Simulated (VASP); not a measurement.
# Sn3PbSe4 (Pmmm) in VASP: single point with PBE

Aim: the single point of Sn3PbSe4 with PBE.

Everything below comes from runs of VASP 6.6.1. Logs are shortened: lines on timing, memory, paths and dates and some standing lists are left out, and cuts for length are marked.

## (1) The cell of the first run

The structure is orthorhombic, space group Pmmm (No. 47). Conventional cell: a = 4.313 Å, b = 6.102 Å, c = 8.630 Å, α = 90.00°, β = 90.00°, γ = 90.00°. Within 4.0 Å of Sn (site symmetry mm2) lie 6 Se at 3.04 to 3.06 Å. Within 4.0 Å of Sn (site symmetry mmm) lie 6 Se at 3.01 to 3.05 Å. Pb (site symmetry mmm) has 6 Se at 3.05 to 3.09 Å within 4.0 Å. Se (site symmetry mm2) has 4 Sn at 3.01 to 3.05 Å and 2 Pb at 3.09 Å within 4.0 Å. Se (site symmetry mmm) has 6 Sn at 3.04 to 3.05 Å within 4.0 Å. Se (site symmetry mmm) has 2 Pb at 3.05 Å and 4 Sn at 3.06 Å within 4.0 Å.

## (2) Single point, PBE

The input, INCAR:

```
SYSTEM = Sn3PbSe4
PREC     = Accurate       ! precision mode
ENCUT    = 520            ! plane-wave cutoff, eV
EDIFF    = 1E-7           ! SCF threshold, eV
ISMEAR   = 0              ! smearing method
SIGMA    = 0.01           ! smearing width, eV
LREAL    = .False.        ! projectors in reciprocal space
LASPH    = .True.         ! aspherical terms in the spheres
NELM     = 60             ! most SCF steps
ALGO     = Normal         ! electronic algorithm
ISIF     = 2              ! what is computed and relaxed
LWAVE    = .False.        ! write WAVECAR
LCHARG   = .False.        ! write CHGCAR
GGA      = PE             ! functional
NBANDS   = 50             ! bands
```

The input, KPOINTS:

```
Automatic mesh
0
Gamma
  8 6 4
  0 0 0
```

The input, POSCAR:

```
Sn3PbSe4
1.0
    4.3129107080      0.0000000000      0.0000000000
    0.0000000000      6.1019321605      0.0000000000
    0.0000000000      0.0000000000      8.6297120334
Sn Pb Se
3 1 4
Direct
    0.0000000000      0.0000000000      0.7511014259
    0.5000000000      0.5000000000      0.0000000000
    0.0000000000      0.0000000000      0.2488985741
    0.5000000000      0.5000000000      0.5000000000
    0.0000000000      0.5000000000      0.7561971669
    0.5000000000      0.0000000000      0.0000000000
    0.0000000000      0.5000000000      0.2438028331
    0.5000000000      0.0000000000      0.5000000000
```

Potentials or basis: VASP PAW PBE potentials, release 64 (Sn_d, Pb_d, Se).

On the command line:

```
> cat potpaw_PBE.64/Sn_d/POTCAR potpaw_PBE.64/Pb_d/POTCAR potpaw_PBE.64/Se/POTCAR > POTCAR
> mpirun -np 1 vasp_std > vasp.out
```

OUTCAR:

```text
SYSTEM = Sn3PbSe4
   PREC = Accurate
   ENCUT = 520
   EDIFF = 1E-7
   ISMEAR = 0
   LREAL = .False.
   LASPH = .True.
   NELM = 60
   ISIF = 2
   GGA = PE

 ion  position               nearest neighbor table
   1  0.000  0.000  0.751-   6 3.04   6 3.04   5 3.05   5 3.05   8 3.06   8 3.06
   2  0.500  0.500  0.000-   5 3.01   7 3.01   5 3.01   7 3.01   6 3.05   6 3.05
   3  0.000  0.000  0.249-   6 3.04   6 3.04   7 3.05   7 3.05   8 3.06   8 3.06
   4  0.500  0.500  0.500-   8 3.05   8 3.05   5 3.09   7 3.09   5 3.09   7 3.09
   5  0.000  0.500  0.756-   2 3.01   2 3.01   1 3.05   1 3.05   4 3.09   4 3.09
   6  0.500  0.000  0.000-   1 3.04   3 3.04   1 3.04   3 3.04   2 3.05   2 3.05
   7  0.000  0.500  0.244-   2 3.01   2 3.01   3 3.05   3 3.05   4 3.09   4 3.09
   8  0.500  0.000  0.500-   4 3.05   4 3.05   1 3.06   3 3.06   1 3.06   3 3.06

  LATTYP: Found a simple orthorhombic cell.
 ALAT       =     4.3129107080
 B/A-ratio  =     1.4148060495
 C/A-ratio  =     2.0009020862

  Lattice vectors:

 A1 = (   4.3129107080,   0.0000000000,   0.0000000000)
 A2 = (   0.0000000000,   6.1019321605,   0.0000000000)
 A3 = (   0.0000000000,   0.0000000000,   8.6297120334)

Analysis of symmetry for initial positions (statically):
=====================================================================
 Subroutine PRICEL returns:
 Original cell was already a primitive cell.

 Routine SETGRP: Setting up the symmetry group for a
 simple orthorhombic supercell.

 Subroutine GETGRP returns: Found  8 space group operations
 (whereof  8 operations were pure point group operations)
 out of a pool of  8 trial point group operations.

The static configuration has the point symmetry D_2h.

Analysis of symmetry for dynamics (positions and initial velocities):
=====================================================================
 Subroutine PRICEL returns:
 Original cell was already a primitive cell.

 Routine SETGRP: Setting up the symmetry group for a
 simple orthorhombic supercell.

 Subroutine GETGRP returns: Found  8 space group operations
 (whereof  8 operations were pure point group operations)
 out of a pool of  8 trial point group operations.

The dynamic configuration has the point symmetry D_2h.

 Subroutine INISYM returns: Found  8 space group operations
 (whereof  8 operations are pure point group operations),
 and found     1 'primitive' translations

----------------------------------------------------------------------------------------

                                     Primitive cell

  volume of cell :     227.1089

  direct lattice vectors                    reciprocal lattice vectors
     4.312910708  0.000000000  0.000000000     0.231861976  0.000000000  0.000000000
     0.000000000  6.101932160  0.000000000     0.000000000  0.163882517  0.000000000
     0.000000000  0.000000000  8.629712033     0.000000000  0.000000000  0.115878722

  length of vectors
     4.312910708  6.101932160  8.629712033     0.231861976  0.163882517  0.115878722

  position of ions in fractional coordinates (direct lattice)
     0.000000000  0.000000000  0.751101426
     0.500000000  0.500000000  0.000000000
     0.000000000  0.000000000  0.248898574
     0.500000000  0.500000000  0.500000000
     0.000000000  0.500000000  0.756197167
     0.500000000  0.000000000  0.000000000
     0.000000000  0.500000000  0.243802833
     0.500000000  0.000000000  0.500000000

  ion indices of the primitive-cell ions
   primitive index   ion index
                 1           1
                 2           2
                 3           3
                 4           4
                 5           5
                 6           6
                 7           7
                 8           8

----------------------------------------------------------------------------------------

 KPOINTS: Automatic mesh

Automatic generation of k-mesh.
 Grid dimensions read from file:
 generate k-points for:    8    6    4

 Generating k-lattice:

  Cartesian coordinates                     Fractional coordinates (reciprocal lattice)
     0.028982747  0.000000000  0.000000000     0.125000000  0.000000000  0.000000000
     0.000000000  0.027313753  0.000000000     0.000000000  0.166666667  0.000000000
     0.000000000  0.000000000  0.028969680     0.000000000  0.000000000  0.250000000

  Length of vectors
     0.028982747  0.027313753  0.028969680

  Shift w.r.t. Gamma in fractional coordinates (k-lattice)
     0.000000000  0.000000000  0.000000000

 Subroutine IBZKPT returns following result:
 ===========================================

 Found     60 irreducible k-points:

 Following reciprocal coordinates:
            Coordinates               Weight
  0.000000  0.000000  0.000000      1.000000
  0.125000  0.000000  0.000000      2.000000
  0.250000  0.000000  0.000000      2.000000
  0.375000  0.000000  0.000000      2.000000
  0.500000  0.000000  0.000000      1.000000
  0.000000  0.166667  0.000000      2.000000
[... 16 lines left out ...]
  0.250000  0.000000  0.250000      4.000000
  0.375000  0.000000  0.250000      4.000000
 [... further k-points ...]
   k-points           NKPTS =     60   k-points in BZ     NKDIM =     60   number of bands    NBANDS=     50
   number of dos      NEDOS =    301   number of ions     NIONS =      8
   total plane-waves  NPLWV =  98304
   dimension x,y,z NGX =    32 NGY =   48 NGZ =   64
   dimension x,y,z NGXF=    64 NGYF=   96 NGZF=  128
   ions per type =               3   1   4
   NGX,Y,Z   is equivalent  to a cutoff of  12.33, 13.08, 12.33 a.u.
   NGXF,Y,Z  is equivalent  to a cutoff of  24.67, 26.16, 24.66 a.u.
 SYSTEM =  Sn3PbSe4
   PREC   = accura    normal or accurate (medium, high low for compatibility)
   ISTART =      0    job   : 0-new  1-cont  2-samecut
   ICHARG =      2    charge: 1-file 2-atom 10-const
   ISPIN  =      1    spin polarized calculation?
   LNONCOLLINEAR =      F non collinear calculations
   LSORBIT =      F    spin-orbit coupling
   LASPH  =      T    aspherical Exc in radial PAW
   ENCUT  =  520.0 eV  38.22 Ry    6.18 a.u.   8.02 11.35 16.05*2*pi/ulx,y,z
   NELM   =     60;   NELMIN=  2; NELMDL= -5     # of ELM steps
   EDIFF  = 0.1E-06   stopping-criterion for ELM
   LREAL  =      F    real-space projection
   EDIFFG = 0.1E-05   stopping-criterion for IOM
   NSW    =      0    number of steps for IOM
   IBRION =     -1    ionic relax: 0-MD 1-quasi-New 2-CG
   NFREE  =      0    steps in history (QN), initial steepest desc. (CG)
   ISIF   =      2    stress and relaxation
   ISYM   =      2    0-nonsym 1-usesym 2-fastsym
   POTIM  = 0.5000    time-step for ionic-motion
   TEBEG  =    0.0;   TEEND  =   0.0 temperature during run
   PSTRESS=    0.0 pullay stress
   NELECT =      80.0000    total number of electrons
   NUPDOWN=      -1.0000    fix difference up-down
   EMIN   =  10.00;   EMAX   =-10.00  energy-range for DOS
   EFERMI =   0.00;   METHOD = LEGACY
   ISMEAR =     0;   SIGMA  =   0.01  broadening in eV -4-tet -1-fermi 0-gaus
   EFERMI_NEDOS =   21; number of points for ismear=-14 and -15
   IALGO  =     38    algorithm
   IMIX   =      4    mixing-type and parameters
     AMIX     =   0.40;   BMIX     =  1.00
     AMIX_MAG =   1.60;   BMIX_MAG =  1.00
  volume/ion in A,a.u.               =      28.39       191.58
  Fermi-wavevector in a.u.,A,eV,Ry     =   1.156184  2.184870 18.187729  1.336760
  Thomas-Fermi vector in A             =   2.292806
   LORBIT       =      0    0 simple, 1 ext, 2 COOP (PROOUT), +10 PAW based schemes
   GGA     = PE    functional components
   LHFCALC =     F    Hartree Fock is set to
   AEXX    =    0.0000 exact exchange contribution
   IVDW    =     0    specifies the selected vdW correction
   LEPSILON=     F    determine dielectric tensor
   LRPA    =     F    only Hartree local field effects (RPA)
 non-spin polarized calculation
 Gauss-broadening in eV      SIGMA  =   0.01
  energy-cutoff  :      520.00
  volume of cell :      227.11
 maximum number of plane-waves:      6172
   NGX = 17   NGY = 23   NGZ = 33

 number of electron      80.0000033 magnetization

 Free energy of the ion-electron system (eV)
  ---------------------------------------------------
  ext. energy  EPLUGINS =         0.00000000
  ---------------------------------------------------
  free energy    TOTEN  =       -32.82212263 eV

  energy without entropy =      -32.82212263  energy(sigma->0) =      -32.82212263

 E-fermi :   5.2996     XC(G=0):  -9.4562

 val. band max:        5.2570536713   @ k =   0.0000   0.5000   0.0000
 cond. band min:       5.3602614144   @ k =   0.0000   0.5000   0.0000
 fundamental gap:      0.1032077431
 Fermi energy:         5.2996021789

 k-point     1 :       0.0000    0.0000    0.0000
  band No.  band energies     occupation
      1     -16.4265      2.00000
      2     -16.4214      2.00000
      3     -16.4194      2.00000
      4     -16.4160      2.00000
      5     -16.4132      2.00000
      6     -16.4108      2.00000
[... 42 lines left out ...]
     49       9.4643      0.00000
     50       9.5931      0.00000

 k-point     2 :       0.1250    0.0000    0.0000
  band No.  band energies     occupation
      1     -16.4255      2.00000
      2     -16.4204      2.00000
      3     -16.4182      2.00000
      4     -16.4179      2.00000
      5     -16.4134      2.00000
      6     -16.4111      2.00000
[... 42 lines left out ...]
     49       9.3168      0.00000
     50       9.4670      0.00000

 k-point     3 :       0.2500    0.0000    0.0000
  band No.  band energies     occupation
      1     -16.4243      2.00000
      2     -16.4223      2.00000
      3     -16.4185      2.00000
      4     -16.4142      2.00000
      5     -16.4138      2.00000
      6     -16.4129      2.00000
[... 1102 lines left out ...]
     49       9.4365      0.00000
     50       9.4519      0.00000

 k-point    24 :       0.3750    0.0000    0.2500
  band No.  band energies     occupation
      1     -16.4263      2.00000
      2     -16.4210      2.00000
      3     -16.4180      2.00000
      4     -16.4168      2.00000
      5     -16.4137      2.00000
      6     -16.4136      2.00000
[... 42 lines left out ...]
     49       9.6127      0.00000
     50       9.7617      0.00000

 [... further k-points ...]
[... 5 lines left out ...]
  --------------------------------------------------------------------------------------
  -------------------------------------------------------------------------------------
  Total       -0.0503808      0.0031590     -0.0370220      0.0000000      0.0000000      0.0000000
  in kB       -0.3554194      0.0222857     -0.2611781      0.0000000      0.0000000      0.0000000
  external PRESSURE =      -0.1981040 kB  Pullay stress =       0.0000000 kB

 VOLUME and BASIS-vectors are now :
 -----------------------------------------------------------------------------
  energy-cutoff  :      520.00
  volume of cell :      227.11
      direct lattice vectors                 reciprocal lattice vectors
     4.312910708  0.000000000  0.000000000     0.231861976  0.000000000  0.000000000
     0.000000000  6.101932160  0.000000000     0.000000000  0.163882517  0.000000000
     0.000000000  0.000000000  8.629712033     0.000000000  0.000000000  0.115878722

 POSITION                                       TOTAL-FORCE (eV/Angst)
 -----------------------------------------------------------------------------------
      0.00000      0.00000      6.48179        -0.000000     -0.000000     -0.001562
      2.15646      3.05097      0.00000         0.000000     -0.000000      0.000000
      0.00000      0.00000      2.14792         0.000000      0.000000      0.001562
      2.15646      3.05097      4.31486         0.000000     -0.000000      0.000000
      0.00000      3.05097      6.52576         0.000000     -0.000000      0.000399
      2.15646      0.00000      0.00000         0.000000     -0.000000      0.000000
      0.00000      3.05097      2.10395         0.000000     -0.000000     -0.000399
      2.15646      0.00000      4.31486         0.000000     -0.000000      0.000000
 -----------------------------------------------------------------------------------
    total drift:                                0.000000     -0.000000     -0.000000

  FREE ENERGIE OF THE ION-ELECTRON SYSTEM (eV)
  ---------------------------------------------------
  free  energy   TOTEN  =       -32.8221226336 eV

  energy  without entropy=      -32.8221226336  energy(sigma->0) =      -32.82212263
```

It took 16 min on 1 thread of Intel Xeon (Emerald Rapids), shared host; peak memory 0.71 GiB.

What came out:

- Free energy: -32.8221 eV
- Pressure: 0.0 GPa
- Band gap on the k mesh: 0.10 eV

Caveat: spin-orbit coupling is left out, which moves the levels of the heavy elements. A k mesh can miss the band edges.
